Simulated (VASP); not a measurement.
Set up this calculation in VASP 6.6.1, as the native input.

```yaml
Task: single point
Functional: LDA
Potentials_or_basis: VASP PAW LDA potentials, release 64 (Bi_d)
Cutoff: 520 eV
k_mesh: 7 × 7 × 7
Occupations: fermi-dirac, width 0.05 eV
Spin: no spin polarisation
Dipole_correction: no
Further_INCAR_settings: ALGO = Fast; EDIFF = 1e-06; NBANDS = 38
```

The structure of Bi lies in POSCAR:

```
Bi
1.0
   -4.4198830196      4.4198830196      2.0517682803
    4.4198830196     -4.4198830196      2.0517682803
    4.4198830196      4.4198830196     -2.0517682803
Bi
4
Direct
    0.1456555000      0.3543445000      0.5000000000
    0.8543445000      0.6456555000      0.5000000000
    0.6456555000      0.1456555000      0.7913110000
    0.3543445000      0.8543445000      0.2086890000
```

These files were run (other wordings do the same):

INCAR

```
SYSTEM = Bi
PREC = Accurate
ENCUT = 520
EDIFF = 1E-6
ISMEAR = -1
SIGMA = 0.05
LREAL = .False.
LASPH = .True.
NELM = 80
ALGO = Fast
ISIF = 2
LWAVE = .False.
LCHARG = .True.
GGA = CA
LELF = .True.
LVHAR = .True.
NBANDS = 38
```

KPOINTS

```
Automatic mesh
0
Gamma
  7 7 7
  0 0 0
```

Potentials or basis: VASP PAW LDA potentials, release 64 (Bi_d).

Run with:

```sh
$ cat potpaw_LDA.64/Bi_d/POTCAR > POTCAR
$ mpirun -np 1 vasp_std > vasp.out
```

It gave:

| Quantity | Value |
| --- | --- |
| Pressure | -2.1 GPa |
| Largest force | 0.085 eV/Å |
| Band gap on the k mesh | zero (bands 30 and 31 overlap by 1.48 eV) |

Caveat: spin-orbit coupling is left out, which moves the levels of the heavy elements.

Run time: 6.3 min on 1 thread of AMD EPYC 9R14 (Zen 4) (shared host), peak memory 0.32 GiB.
